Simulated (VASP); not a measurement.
Set up this calculation in VASP 6.6.1, as the native input.

```yaml
Task: relaxation of cell and atoms
Functional: r2SCAN
Potentials_or_basis: VASP PAW PBE potentials, release 64 (N, P, Ga_d)
Cutoff: 600 eV
k_mesh: 12 × 12 × 2
Occupations: fermi-dirac, width 0.02 eV
Spin: no spin polarisation
Dipole_correction: no
Further_INCAR_settings: ALGO = Normal; EDIFF = 1e-06; IBRION = 2; EDIFFG = -0.005; NSW = 80; ISIF = 3
```

The system is Ga4P3N.

```
N P Ga
1.0
     3.73664    0.00000    0.00000
    -1.86832    3.23603    0.00000
     0.00000    0.00000   12.26996
N P Ga
1 3 4
Direct
  0.66667 0.33333 0.99795
  0.66667 0.33333 0.49943
  0.33333 0.66667 0.76378
  0.33333 0.66667 0.23540
  0.66667 0.33333 0.83695
  0.66667 0.33333 0.30550
  0.33333 0.66667 0.57051
  0.33333 0.66667 0.04048
```

These files were run (other wordings do the same):

POSCAR

```
Ga4P3N
1.0
    3.7366439523      0.0000000000      0.0000000000
   -1.8683219762      3.2360285876      0.0000000000
    0.0000000000      0.0000000000     12.2699561773
N P Ga
1 3 4
Direct
    0.6666666667      0.3333333333     -0.0020545435
    0.6666666667      0.3333333333      0.4994331935
    0.3333333333      0.6666666667      0.7637809919
    0.3333333333      0.6666666667      0.2354026815
    0.6666666667      0.3333333333      0.8369518306
    0.6666666667      0.3333333333      0.3055023304
    0.3333333333      0.6666666667      0.5705065072
    0.3333333333      0.6666666667      0.0404770084
```

INCAR.step1

```
SYSTEM = Ga4P3N
PREC = Accurate ; ENCUT = 600
ISMEAR = -1 ; SIGMA = 0.02
LREAL = .FALSE. ; LASPH = .TRUE.
NELM = 60 ; GGA = PE
ALGO = Normal ; EDIFF = 1E-4
LWAVE = .TRUE. ; LCHARG = .FALSE.
KPAR = 4
```

INCAR.step2

```
SYSTEM = Ga4P3N
PREC = Accurate ; ENCUT = 600
EDIFF = 1E-6 ; ISMEAR = -1
SIGMA = 0.02 ; LREAL = .FALSE.
LASPH = .TRUE. ; NELM = 60
ALGO = Normal ; ISIF = 3
LWAVE = .FALSE. ; LCHARG = .FALSE.
METAGGA = R2SCAN ; LMIXTAU = .TRUE.
IBRION = 2 ; NSW = 80
EDIFFG = -0.005 ; ISTART = 1
KPAR = 4
```

KPOINTS

```
Automatic mesh
0
G
  12 12 2
  0 0 0
```

Potentials or basis: VASP PAW PBE potentials, release 64 (N, P, Ga_d).

Command:

```bash
$ cat potpaw_PBE.64/N/POTCAR potpaw_PBE.64/P/POTCAR potpaw_PBE.64/Ga_d/POTCAR > POTCAR
$ cp INCAR.step1 INCAR
$ mpirun -np 4 vasp_std > vasp.out
$ cp INCAR.step2 INCAR
$ mpirun -np 4 vasp_std > vasp.out
```

It gave:

The relaxed volume is 17.96 Å³/atom. The relaxed cell is a = 3.696 Å, b = 3.696 Å, c = 12.148 Å, α = 90.00°, β = 90.00°, γ = 120.00°. The space group after relaxing (to 0.1 Å) is P3m1 (No. 156) and the energy gained by relaxing is 5.8 meV/atom. The ionic steps are 16, the pressure after relaxing is 0.0 GPa and the largest force after relaxing is 0.004 eV/Å. The band gap on the k mesh is zero (filled and empty bands touch).

Caveat: semilocal functionals underestimate gaps, and a narrow one can read as zero; the PAW data sets were made with another functional, which shifts forces and pressure a little.

It took 35 min on 4 MPI ranks on Intel(R) Xeon(R) Platinum 8488C (Sapphire Rapids) (shared host), peak memory 0.49 GiB a rank.
